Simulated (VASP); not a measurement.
Here is a VASP 6.6.1 calculation.

Contents of INCAR:

```
PREC = Accurate ; ENCUT = 500
EDIFF = 1E-6 ; ISMEAR = -1
SIGMA = 0.1 ; LREAL = False
LASPH = True ; NELM = 120
ALGO = Normal ; ISIF = 2
LWAVE = False ; LCHARG = False
GGA = PE ; NBANDS = 13
GGA_COMPAT = False
```

Contents of KPOINTS:

```
Automatic mesh
0
Gamma
  10 10 10
```

File POSCAR:

```
Te
1.0
    0.0000000000      3.4944342433      3.4944342433
    3.4944342433      0.0000000000      3.4944342433
    3.4944342433      3.4944342433      0.0000000000
Te
2
Direct
   -0.1250000000     -0.1250000000     -0.1250000000
    0.1250000000      0.1250000000      0.1250000000
```

Potentials or basis: VASP PAW PBE potentials, release 64 (Te).

Command:

```bash
$ cat potpaw_PBE.64/Te/POTCAR > POTCAR
$ mpirun -np 1 vasp_std > vasp.out
```

(1) Estimate the band gap on the k mesh.

(2) Predict the pressure.

## Answers

(1) zero (bands 6 and 7 overlap by 1.00 eV).

(2) 2.6 GPa.

Caveat: spin-orbit coupling is left out, which moves the levels of the heavy elements.

The PBE single point behind this (2 atoms in its input) took 50 s (wall time) on one MPI rank of Intel Xeon (Emerald Rapids). The host was shared with other jobs, which can slow a run.
